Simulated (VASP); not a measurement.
# MnS (Fm-3m) in VASP: a series of runs, part 3 of 3

VASP 6.6.1. Earlier steps stand in the parts before.

## 4. Single point, BLYP+U, collinear spin, ferromagnetic start

This run uses another cell than the first one, of 19.08 Å³/atom.

Input file INCAR:

```
SYSTEM = MnS
PREC = Accurate ; ENCUT = 500
EDIFF = 1E-6 ; ISMEAR = -1
SIGMA = 0.05 ; LREAL = .False.
LASPH = .True. ; NELM = 200
ALGO = Normal ; ISIF = 2
LWAVE = .False. ; LCHARG = .False.
ISPIN = 2 ; MAGMOM = 5.2 0
LORBIT = 11 ; LMAXMIX = 4
LDAU = .True. ; LDAUTYPE = 1
LDAUL = 2 -1 ; LDAUU = 2.9 0
LDAUJ = 0.9 0 ; LDAUPRINT = 1
GGA = B5 ; ALDAX = 1.0
AGGAX = 1.0 ; AGGAC = 1.0
ALDAC = 0.0 ; NBANDS = 20
GGA_COMPAT = .False.
```

Input file KPOINTS:

```
regular mesh
0
Gamma
  8 8 8
  0 0 0
```

Input file POSCAR:

```
MnS
1.0
    0.0000000000      2.6721794119      2.6721794119
    2.6721794119      0.0000000000      2.6721794119
    2.6721794119      2.6721794119      0.0000000000
Mn S
1 1
Direct
    0.0000000000      0.0000000000      0.0000000000
    0.5000000000      0.5000000000      0.5000000000
```

Potentials or basis: VASP PAW PBE potentials, release 64 (Mn_pv, S).

Started as:

```sh
cat potpaw_PBE.64/Mn_pv/POTCAR potpaw_PBE.64/S/POTCAR > POTCAR
mpirun -np 1 vasp_std > vasp.out
```

OUTCAR:

```text
SYSTEM = MnS
   PREC = Accurate
   ENCUT = 500
   EDIFF = 1E-6
   ISMEAR = -1
   LREAL = .False.
   LASPH = .True.
   NELM = 200
   ISIF = 2
   ISPIN = 2
   LORBIT = 11
   GGA = B5

 ion  position               nearest neighbor table
   1  0.000  0.000  0.000-   2 2.67   2 2.67   2 2.67   2 2.67   2 2.67   2 2.67
   2  0.500  0.500  0.500-   1 2.67   1 2.67   1 2.67   1 2.67   1 2.67   1 2.67

  LATTYP: Found a face centered cubic cell.
 ALAT       =     5.3443588238

  Lattice vectors:

 A1 = (   0.0000000000,   2.6721794119,   2.6721794119)
 A2 = (   2.6721794119,   0.0000000000,   2.6721794119)
 A3 = (   2.6721794119,   2.6721794119,   0.0000000000)

Analysis of symmetry for initial positions (statically):
=====================================================================
 Subroutine PRICEL returns:
 Original cell was already a primitive cell.

 Routine SETGRP: Setting up the symmetry group for a
 face centered cubic supercell.

 Subroutine GETGRP returns: Found 48 space group operations
 (whereof 48 operations were pure point group operations)
 out of a pool of 48 trial point group operations.

The static configuration has the point symmetry O_h .

Analysis of symmetry for dynamics (positions and initial velocities):
=====================================================================
 Subroutine PRICEL returns:
 Original cell was already a primitive cell.

 Routine SETGRP: Setting up the symmetry group for a
 face centered cubic supercell.

 Subroutine GETGRP returns: Found 48 space group operations
 (whereof 48 operations were pure point group operations)
 out of a pool of 48 trial point group operations.

The dynamic configuration has the point symmetry O_h .

Analysis of structural, dynamic, and magnetic symmetry:
=====================================================================
 Subroutine PRICEL returns:
 Original cell was already a primitive cell.

 Routine SETGRP: Setting up the symmetry group for a
 face centered cubic supercell.

 Subroutine GETGRP returns: Found 48 space group operations
 (whereof 48 operations were pure point group operations)
 out of a pool of 48 trial point group operations.

The overall configuration has the point symmetry O_h .

 Subroutine INISYM returns: Found 48 space group operations
 (whereof 48 operations are pure point group operations),
 and found     1 'primitive' translations

----------------------------------------------------------------------------------------

                                     Primitive cell

[... 113 lines left out ...]
  Thomas-Fermi vector in A             =   2.428916
   LORBIT       =     11    0 simple, 1 ext, 2 COOP (PROOUT), +10 PAW based schemes
 LDA+U is selected, type is set to LDAUTYPE =  1
   angular momentum for each species LDAUL =     2   -1
   U (eV)           for each species LDAUU =   2.9  0.0
   J (eV)           for each species LDAUJ =   0.9  0.0
   GGA     = B5    functional components
   LHFCALC =     F    Hartree Fock is set to
   AEXX    =    0.0000 exact exchange contribution
   IVDW    =     0    specifies the selected vdW correction
   LEPSILON=     F    determine dielectric tensor
   LRPA    =     F    only Hartree local field effects (RPA)
 spin polarized calculation
  energy-cutoff  :      500.00
  volume of cell :       38.16
 maximum number of plane-waves:       982
   NGX = 13   NGY = 13   NGZ = 13

atom =   1  type =  1  l = 2

 onsite density matrix

spin component  1

  0.9312  0.0000 -0.0000  0.0000  0.0000
  0.0000  0.9312 -0.0000  0.0000  0.0000
 -0.0000 -0.0000  0.9486  0.0000 -0.0000
  0.0000  0.0000  0.0000  0.9312 -0.0000
  0.0000  0.0000 -0.0000 -0.0000  0.9486

spin component  2

  0.0177  0.0000  0.0000 -0.0000  0.0000
  0.0000  0.0177 -0.0000 -0.0000 -0.0000
  0.0000 -0.0000  0.0925 -0.0000  0.0000
 -0.0000 -0.0000 -0.0000  0.0177  0.0000
  0.0000 -0.0000  0.0000  0.0000  0.0925

 occupancies and eigenvectors

  o =  0.0177  v =  0.0000  0.0000  0.0000  0.0000  0.0000  1.0000 -0.0028 -0.0000  0.0026 -0.0000      0.0000  0.0000  0.0000  0.0000  0.0000  0.0000  0.0000  0.0000  0.0000  0.0000
  o =  0.0177  v =  0.0000  0.0000  0.0000  0.0000  0.0000  0.0000 -0.6753 -0.0000 -0.7376  0.0000      0.0000  0.0000  0.0000  0.0000  0.0000  0.0000  0.0000  0.0000  0.0000  0.0000
  o =  0.0177  v =  0.0000  0.0000  0.0000  0.0000  0.0000 -0.0038 -0.7376 -0.0000  0.6753 -0.0000      0.0000  0.0000  0.0000  0.0000  0.0000  0.0000  0.0000  0.0000  0.0000  0.0000
  o =  0.0925  v =  0.0000  0.0000  0.0000  0.0000  0.0000 -0.0000  0.0000 -0.9999 -0.0000  0.0120      0.0000  0.0000  0.0000  0.0000  0.0000  0.0000  0.0000  0.0000  0.0000  0.0000
  o =  0.0925  v =  0.0000  0.0000  0.0000  0.0000  0.0000  0.0000 -0.0000  0.0120  0.0000  0.9999      0.0000  0.0000  0.0000  0.0000  0.0000  0.0000  0.0000  0.0000  0.0000  0.0000
  o =  0.9312  v =  1.0000  0.0000  0.0000  0.0000  0.0000  0.0000  0.0000  0.0000  0.0000  0.0000      0.0000  0.0000  0.0000  0.0000  0.0000  0.0000  0.0000  0.0000  0.0000  0.0000
  o =  0.9312  v =  0.0000 -0.4041  0.0000 -0.9147  0.0000  0.0000  0.0000  0.0000  0.0000  0.0000      0.0000  0.0000  0.0000  0.0000  0.0000  0.0000  0.0000  0.0000  0.0000  0.0000
  o =  0.9312  v =  0.0000 -0.9147  0.0000  0.4041  0.0000  0.0000  0.0000  0.0000  0.0000  0.0000      0.0000  0.0000  0.0000  0.0000  0.0000  0.0000  0.0000  0.0000  0.0000  0.0000
  o =  0.9486  v =  0.0000 -0.0000 -1.0000 -0.0000 -0.0052  0.0000  0.0000  0.0000  0.0000  0.0000      0.0000  0.0000  0.0000  0.0000  0.0000  0.0000  0.0000  0.0000  0.0000  0.0000
  o =  0.9486  v =  0.0000 -0.0000  0.0052  0.0000 -1.0000  0.0000  0.0000  0.0000  0.0000  0.0000      0.0000  0.0000  0.0000  0.0000  0.0000  0.0000  0.0000  0.0000  0.0000  0.0000

 number of electron      19.0000016 magnetization       4.9969851

 Free energy of the ion-electron system (eV)
  ---------------------------------------------------
  ext. energy  EPLUGINS =         0.00000000
  ---------------------------------------------------
  free energy    TOTEN  =       -11.95033998 eV

  energy without entropy =      -11.94975410  energy(sigma->0) =      -11.95004704

 E-fermi :   6.1745     XC(G=0):  -9.6692

 val. band max:        6.0268588494   @ k =   0.5000   0.0000   0.0000
 cond. band min:       6.2379196510   @ k =   0.5000   0.5000   0.0000
 fundamental gap:      0.2110608016
 Fermi energy:         6.1745298377

 spin component 1

 k-point     1 :       0.0000    0.0000    0.0000
  band No.  band energies     occupation
      1     -44.5448      1.00000
      2     -44.5448      1.00000
      3     -44.5448      1.00000
      4      -7.6902      1.00000
      5       1.9938      1.00000
      6       1.9938      1.00000
[... 1097 lines left out ...]
     19      20.9749      0.00000
     20      21.9511      0.00000

 [... further k-points ...]

------------------------ aborting loop because EDIFF is reached ----------------------------------------

  FORCE on cell =-STRESS in cart. coord.  units (eV):
  Direction    XX          YY          ZZ          XY          YZ          ZX
  --------------------------------------------------------------------------------------
  -------------------------------------------------------------------------------------
  Total        0.1463288      0.1463288      0.1463288      0.0000000     -0.0000000      0.0000000
  in kB        6.1434680      6.1434680      6.1434680      0.0000000     -0.0000000      0.0000000
  external PRESSURE =       6.1434680 kB  Pullay stress =       0.0000000 kB

 VOLUME and BASIS-vectors are now :
 -----------------------------------------------------------------------------
  energy-cutoff  :      500.00
  volume of cell :       38.16
      direct lattice vectors                 reciprocal lattice vectors
     0.000000000  2.672179412  2.672179412    -0.187113185  0.187113185  0.187113185
     2.672179412  0.000000000  2.672179412     0.187113185 -0.187113185  0.187113185
     2.672179412  2.672179412  0.000000000     0.187113185  0.187113185 -0.187113185

 POSITION                                       TOTAL-FORCE (eV/Angst)
 -----------------------------------------------------------------------------------
      0.00000      0.00000      0.00000        -0.000000     -0.000000     -0.000000
      2.67218      2.67218      2.67218         0.000000      0.000000      0.000000
 -----------------------------------------------------------------------------------
    total drift:                               -0.000000      0.000000      0.000000

  FREE ENERGIE OF THE ION-ELECTRON SYSTEM (eV)
  ---------------------------------------------------
  free  energy   TOTEN  =       -11.9503399835 eV

  energy  without entropy=      -11.9497540971  energy(sigma->0) =      -11.95004704

 total charge

# of ion       s       p       d       tot
------------------------------------------
    1        0.209   6.146   4.912  11.267
    2        1.334   2.445   0.000   3.779
--------------------------------------------------
tot          1.543   8.591   4.912  15.045

 magnetization (x)

# of ion       s       p       d       tot
------------------------------------------
    1        0.041   0.027   4.444   4.512
    2        0.025   0.119   0.000   0.144
--------------------------------------------------
tot          0.066   0.146   4.444   4.656
```

OSZICAR:

```text
N       E                     dE             d eps       ncg     rms          rms(c)
DAV:   1     0.156089407172E+03    0.15609E+03   -0.10136E+04  2328   0.945E+02
DAV:   2    -0.444949336651E+01   -0.16054E+03   -0.15032E+03  2456   0.276E+02
DAV:   3    -0.125138258940E+02   -0.80643E+01   -0.79787E+01  2708   0.678E+01
DAV:   4    -0.126113107487E+02   -0.97485E-01   -0.97426E-01  2584   0.765E+00
DAV:   5    -0.126128572181E+02   -0.15465E-02   -0.15464E-02  2648   0.101E+00    0.102E+01
DAV:   6    -0.116633976940E+02    0.94946E+00   -0.35475E+00  2708   0.220E+01    0.931E+00
DAV:   7    -0.118739357375E+02   -0.21054E+00   -0.56044E-01  2488   0.545E+00    0.585E+00
DAV:   8    -0.119335462786E+02   -0.59611E-01   -0.78251E-02  2528   0.280E+00    0.290E+00
DAV:   9    -0.119430634631E+02   -0.95172E-02   -0.10310E-02  2484   0.111E+00    0.546E-01
DAV:  10    -0.119485751299E+02   -0.55117E-02   -0.19002E-03  2536   0.483E-01    0.241E-01
DAV:  11    -0.119502508867E+02   -0.16758E-02   -0.23837E-04  2568   0.183E-01    0.998E-02
DAV:  12    -0.119503195401E+02   -0.68653E-04   -0.48438E-05  2524   0.503E-02    0.650E-02
DAV:  13    -0.119503403734E+02   -0.20833E-04   -0.20727E-05  2412   0.330E-02    0.174E-02
DAV:  14    -0.119503399835E+02    0.38997E-06   -0.37141E-06  2632   0.139E-02
   1 F= -.11950340E+02 E0= -.11950047E+02  d E =-.585886E-03  mag=     4.9970
```

stdout:

```text
POSCAR found type information on POSCAR MnS
 POSCAR found :  2 types and       2 ions
 scaLAPACK will be used
 -----------------------------------------------------------------------------
|                                                                             |
|                                                                             |
|     You enforced a specific xc type in the INCAR file but a different       |
|     I HOPE YOU KNOW WHAT YOU ARE DOING!                                     |
|                                                                             |
 -----------------------------------------------------------------------------

 LDA part: xc-table for (Slater(with rela. corr.)+VWN5), standard interpolation
 POSCAR, INCAR and KPOINTS ok, starting setup
 FFT: planning ... GRIDC
 FFT: planning ... GRID_SOFT
 FFT: planning ... GRID
 WAVECAR not read
 entering main loop
```

It took 46 s on 1 thread of Intel Xeon (Emerald Rapids), shared host; peak memory 0.18 GiB.

Results:

| Item | Value |
| --- | --- |
| Free energy | -11.9503 eV |
| Pressure | 0.6 GPa |
| Band gap on the k mesh | 0.21 eV (least direct gap 1.70 eV) |
| Net moment | 5.00 μB per cell |
| Site moments | Mn +4.51; S +0.14 μB |
| Valence electrons inside the program's atomic spheres | Mn 11.27; S 3.78 |

Eigenvalues of the final occupation matrices:
| site | spin | trace | eigenvalues |
| --- | --- | --- | --- |
| site 1 d | 1 | 4.69 | 0.93 0.93 0.93 0.95 0.95 |
| site 1 d | 2 | 0.24 | 0.02 0.02 0.02 0.09 0.09 |

Caveat: the PAW data sets were made with another functional, which shifts forces and pressure a little; a cell with one magnetic atom can't hold antiferromagnetic order, which such compounds often take. A k mesh can miss the band edges.

## 5. Overview

| cell | gap on the mesh (eV) | pressure (GPa) | moment (μB) |
| --- | --- | --- | --- |
| a = 3.530 Å, angles 60.0°, 2 atoms | none | 18.8 | 4.71 |
| a = 3.634 Å, angles 60.0°, 2 atoms | none | 10.3 | 4.90 |
| a = 3.779 Å, angles 60.0°, 2 atoms | 0.21 | 0.6 | 5.00 |

Alike in all rows: task single point; level BLYP+U; potentials or basis VASP PAW PBE potentials, release 64 (Mn_pv, S); spin collinear, ferromagnetic start; Mn d U = 2.9 eV, J = 0.9 eV; k mesh 8 × 8 × 8; cutoff (eV) 500; smearing fermi-dirac 0.05 eV.

Caveats: the PAW data sets were made with another functional, which shifts forces and pressure a little; a cell with one magnetic atom can't hold antiferromagnetic order, which such compounds often take; the cell stands under pressure (at least some runs).

Total energies depend on the potentials used, so only differences within one code and one set of settings carry meaning.

The gap in the log of VASP goes by the Fermi energy; the results here count the filled bands.